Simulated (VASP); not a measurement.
# NbC7 (P-6m2) in VASP: a series of runs, part 2 of 2

VASP 6.6.1.

## (3) Single point, PBE

This run uses another cell than the first one, of 9.66 Å³/atom.

INCAR

```
PREC = Accurate
ENCUT = 600
EDIFF = 1E-6
ISMEAR = 0
SIGMA = 0.2
LREAL = False
LASPH = True
NELM = 120
ALGO = Normal
ISIF = 2
LWAVE = False
LCHARG = False
GGA = PE
NBANDS = 30
GGA_COMPAT = False
```

KPOINTS

```
Automatic mesh
0
Gamma
  3 3 4
```

POSCAR

```
NbC7
1.0
    4.4539402566      0.0000000000      0.0000000000
   -2.2269701283      3.8572254092      0.0000000000
    0.0000000000      0.0000000000      4.5004737174
Nb C
1 7
Direct
    0.6666666667      0.3333333333      0.5000000000
    0.2240282971      0.4480565942      0.5000000000
    0.5519434058      0.7759717029      0.5000000000
    0.2240282971      0.7759717029      0.5000000000
    0.7795812580      0.2204187420      0.0000000000
    0.4408374840      0.2204187420      0.0000000000
    0.7795812580      0.5591625160      0.0000000000
    0.3333333333      0.6666666667      0.0000000000
```

Potentials or basis: VASP PAW PBE potentials, release 64 (Nb_sv, C).

The run is started by

```bash
$ cat potpaw_PBE.64/Nb_sv/POTCAR potpaw_PBE.64/C/POTCAR > POTCAR
$ mpirun -np 1 vasp_std > vasp.out
```

OUTCAR:

```text
PREC = Accurate
   ENCUT = 600
   EDIFF = 1E-6
   ISMEAR = 0
   LREAL = False
   LASPH = True
   NELM = 120
   ISIF = 2
   GGA = PE

 ion  position               nearest neighbor table
   1  0.667  0.333  0.500-   2 2.27   3 2.27   4 2.27   4 2.27   2 2.27   3 2.27   5 2.41   5 2.41
                             6 2.41   6 2.41   7 2.41   7 2.41
   2  0.224  0.448  0.500-   3 1.46   4 1.46   1 2.27   1 2.27
   3  0.552  0.776  0.500-   4 1.46   2 1.46   1 2.27   1 2.27
[... 496 lines left out ...]
  -------------------------------------------------------------------------------------
  Total       -0.0339712     -0.0339712     -0.2359592      0.0000000     -0.0000000      0.0000000
  in kB       -0.7039539     -0.7039539     -4.8895612      0.0000000     -0.0000000      0.0000000
  external PRESSURE =      -2.0991563 kB  Pullay stress =       0.0000000 kB

 VOLUME and BASIS-vectors are now :
 -----------------------------------------------------------------------------
  energy-cutoff  :      600.00
  volume of cell :       77.32
      direct lattice vectors                 reciprocal lattice vectors
     4.453940257  0.000000000  0.000000000     0.224520299  0.129626855  0.000000000
    -2.226970128  3.857225409  0.000000000     0.000000000  0.259253711  0.000000000
     0.000000000  0.000000000  4.500473717     0.000000000  0.000000000  0.222198831

 POSITION                                       TOTAL-FORCE (eV/Angst)
 -----------------------------------------------------------------------------------
      2.22697      1.28574      2.25024         0.000000     -0.000000     -0.000000
      0.00000      1.72826      2.25024         0.000000     -0.129504      0.000000
      0.73026      2.99310      2.25024         0.112154      0.064752     -0.000000
     -0.73026      2.99310      2.25024        -0.112154      0.064752     -0.000000
      2.98134      0.85020      0.00000         0.066066     -0.038143      0.000000
      1.47260      0.85020      0.00000        -0.066066     -0.038143      0.000000
      2.22697      2.15682      0.00000         0.000000      0.076286      0.000000
     -0.00000      2.57148      0.00000         0.000000     -0.000000     -0.000000
 -----------------------------------------------------------------------------------
    total drift:                               -0.000000      0.000000      0.000000

  FREE ENERGIE OF THE ION-ELECTRON SYSTEM (eV)
  ---------------------------------------------------
  free  energy   TOTEN  =       -56.0691014892 eV

  energy  without entropy=      -56.0333095553  energy(sigma->0) =      -56.05120552
```

OSZICAR:

```text
N       E                     dE             d eps       ncg     rms          rms(c)
DAV:   1     0.294888582560E+03    0.29489E+03   -0.23116E+04   540   0.147E+03
DAV:   2    -0.364618291411E+02   -0.33135E+03   -0.31911E+03   690   0.403E+02
DAV:   3    -0.608979300697E+02   -0.24436E+02   -0.23814E+02   866   0.920E+01
DAV:   4    -0.622493465346E+02   -0.13514E+01   -0.13432E+01   838   0.203E+01
DAV:   5    -0.622965812454E+02   -0.47235E-01   -0.47213E-01   868   0.294E+00    0.151E+01
DAV:   6    -0.568559771778E+02    0.54406E+01   -0.31231E+01   784   0.294E+01    0.733E+00
DAV:   7    -0.561450146485E+02    0.71096E+00   -0.69080E+00   844   0.128E+01    0.391E+00
DAV:   8    -0.560820069635E+02    0.63008E-01   -0.43064E-01   728   0.328E+00    0.236E+00
DAV:   9    -0.560723525215E+02    0.96544E-02   -0.11564E-01   844   0.207E+00    0.644E-01
DAV:  10    -0.560689094479E+02    0.34431E-02   -0.27224E-02   898   0.104E+00    0.156E-01
DAV:  11    -0.560690759863E+02   -0.16654E-03   -0.16979E-03   674   0.271E-01    0.549E-02
DAV:  12    -0.560690877992E+02   -0.11813E-04   -0.21907E-04   832   0.111E-01    0.279E-02
DAV:  13    -0.560691020571E+02   -0.14258E-04   -0.41187E-05   812   0.434E-02    0.138E-02
DAV:  14    -0.560691013893E+02    0.66789E-06   -0.12593E-05   784   0.204E-02    0.376E-03
DAV:  15    -0.560691014892E+02   -0.99945E-07   -0.90584E-07   384   0.662E-03
   1 F= -.56069101E+02 E0= -.56051206E+02  d E =-.357919E-01
```

It took 28 s on 1 thread of Intel Xeon 8481C, shared host; peak memory 0.21 GiB.

What came out:

```yaml
Free_energy: -56.0691 eV
Pressure: -0.2 GPa
Largest_force: 0.130 eV/Å
Band_gap_on_the_k_mesh: zero (an odd number of electrons rules out a gap without spin polarisation)
```

Forces in eV/Å, atoms in the order of the input:
```
Nb   0.000  0.000  0.000
C    0.000 -0.130  0.000
C    0.112  0.065  0.000
C   -0.112  0.065  0.000
C    0.066 -0.038  0.000
C   -0.066 -0.038  0.000
C    0.000  0.076  0.000
C    0.000  0.000  0.000
```

Caveat: the k points lie up to 0.54 Å⁻¹ apart, too coarse for converged energies and pressures of a metal; an odd number of electrons without spin polarisation forces a metal; a magnetic or distorted state may lie lower.
